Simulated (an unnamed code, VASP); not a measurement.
ZrO2 in VASP and in the unnamed code

```xyz
9
Lattice="3.5912 0.0000 0.0000 -1.7956 3.1101 0.0000 0.0000 0.0000 26.2496" Properties=species:S:1:pos:R:3 pbc="T T T"
O     3.5912    0.0000    5.5164
O     0.0000    2.0734    7.0393
O     1.7956    1.0367    8.4588
O     1.7956    3.1101    9.9403
O     0.0000    2.0734   11.3604
O     1.7956    1.0367   12.8780
Zr    1.7956    1.0367    6.3052
Zr    0.0000    2.0734    9.1995
Zr    0.0000    0.0000   12.0931
```

Alike in both runs: task single point; functional r2SCAN; dispersion rVV10; k mesh 12 × 12 × 1; occupations gaussian, width 0.05 eV; no spin polarisation.

|  | VASP | unnamed code |
| --- | --- | --- |
| version | VASP 6.6.1 | unnamed code |
| potentials or method | VASP PAW PBE potentials, release 64 (O, Zr_sv), cutoff 580 eV | scalar-relativistic, plane waves, PAW |
| valence electrons in the cell | 72 | 72 |

```csv
,VASP,unnamed code,unnamed code less VASP
gap on the k mesh at the Fermi level (eV),4.16,4.17,+0.011
least direct gap on the mesh (eV),4.46,4.47,+0.009
rms of the force components (eV/Å),0.016,0.010,-0.0058
```

VASP's potentials were made for PBE, not for r2SCAN. The unnamed code's warnings: xc potential rough in thin density.

Cost of the runs:

|  | VASP | unnamed code |
| --- | --- | --- |
| wall time | not given | 19 s |
| run on | 1 core | 4 threads |
| processor | Intel Xeon 8259CL | Intel Xeon Platinum 8488C (Sapphire Rapids) |
| launch command | `mpirun -np 1 vasp_std > vasp.out` | `dft run input.yaml --threads 4 --pin off --max-ram 11264MiB --backend cpu --events-out ev --progress --plain --runs-dir out` |

Each time is that of a single run on a shared host, so it is rough. A time includes anything else that the run computed. The unnamed code was a development build. These times show the scale of the cost.
